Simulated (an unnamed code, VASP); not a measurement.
**Two plane-wave programs on BN**

```
B N
1.0
     2.50644   -4.34128    0.00000
     2.50644    4.34128    0.00000
     0.00000    0.00000    6.61685
B N
8 8
Direct
  0.33600 0.16628 0.23993
  0.82911 0.16657 0.24738
  0.33031 0.67357 0.25040
  0.84559 0.66889 0.25373
  0.65250 0.32705 0.75017
  0.18096 0.35091 0.76731
  0.66854 0.84119 0.75552
  0.14872 0.83201 0.74443
  0.32333 0.14053 0.74991
  0.83894 0.17613 0.73861
  0.31541 0.64052 0.75433
  0.82144 0.65913 0.75408
  0.67199 0.34249 0.24839
  0.18601 0.32932 0.25713
  0.67570 0.84126 0.24154
  0.17547 0.84415 0.24716
```

Change from the starting cell: all atoms moved at random, sigma 0.05 Å a component; relaxed back.

Alike in both runs: task relaxation of the atoms; functional PBE; dispersion D3(BJ); k mesh 6 × 6 × 4; occupations gaussian, width 0.05 eV; no spin polarisation.

|  | VASP | unnamed code |
| --- | --- | --- |
| version | VASP 6.6.1 | unnamed code |
| potentials or method | VASP PAW PBE potentials, release 64 (B, N) | scalar-relativistic, plane waves, PAW |
| plane-wave cutoff (eV) | 520 | 420 |
| valence electrons in the cell | 64 | 64 |

|  | VASP | unnamed code | unnamed code less VASP |
| --- | --- | --- | --- |
| gap on the k mesh at the Fermi level, each at its own relaxed structure (eV) | 4.18 | 4.25 | +0.066 |

The unnamed code's warnings: stress scf threshold loose.

Time and hardware:

|  | VASP | unnamed code |
| --- | --- | --- |
| wall time | not given | 82 s |
| run on | 4 cores (one MPI rank each) | 2 threads |
| processor | Intel Xeon 6975P-C (Granite Rapids) | Intel Xeon Platinum 8488C (Sapphire Rapids) |
| launch command | `mpirun -np 4 vasp_std > vasp.out` | `dft run input.yaml --threads 2 --pin off --max-ram 5120MiB --backend cpu --events-out ev --progress --plain --runs-dir out` |

Each time is that of a single run on a host shared with other jobs, which can slow it. The unnamed code's time covers its whole relaxation, of 6 steps. The unnamed code was a development build.
